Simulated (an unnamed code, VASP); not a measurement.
# HPt16 in VASP and in the unnamed code

```
Pt H
1.0
     5.54937    0.00000    0.00000
     2.77469    4.80590    0.00000
     0.00000    0.00000   19.79657
Pt H
16 1
Direct
  0.00000 0.00000 0.32834
  0.50000 0.00000 0.32834
  0.00000 0.50000 0.32834
  0.50000 0.50000 0.32834
  0.16667 0.16667 0.44278
  0.66667 0.16667 0.44278
  0.16667 0.66667 0.44278
  0.66667 0.66667 0.44278
  0.83333 0.33333 0.55722
  0.33333 0.33333 0.55722
  0.83333 0.83333 0.55722
  0.33333 0.83333 0.55722
  0.00000 0.00000 0.67166
  0.50000 0.00000 0.67166
  0.00000 0.50000 0.67166
  0.50000 0.50000 0.67166
  0.16667 0.16667 0.72470
```

Alike in both runs: task single point; functional PBE; k mesh 6 × 6 × 1; occupations gaussian, width 0.1 eV; no spin polarisation.

```csv
,VASP,unnamed code
version,VASP 6.6.1,unnamed code
potentials or method,"VASP PAW PBE potentials, release 64 (Pt, H)","scalar-relativistic, plane waves, PAW"
plane-wave cutoff (eV),400,420
valence electrons in the cell,161,289
```

VASP gave:

- rms of the force components (eV/Å): 0.265

**Question.** Which values does the unnamed code return?

**Answer.** rms of the force components (eV/Å): 0.272.

Atom by atom the forces differ by 0.009 eV/Å (rms over components). VASP's potentials hold 161 valence electrons a cell and the unnamed code's 289, so a difference there can come from the potentials and not from the codes.

Neither program's run includes spin-orbit coupling.

Time and hardware:

- unnamed code: 17 s of wall time on 8 threads of an Intel Xeon at 2.5 GHz (Skylake/Cascade Lake), started by `dft run input.yaml --threads 8 --pin off --max-ram 16384MiB --backend cpu --events-out ev --progress --plain --runs-dir out`.

Each time is that of a single run on a shared host, so it is rough. A run may also have computed things that aren't shown. The unnamed code was a development build. These times show the scale of the cost.
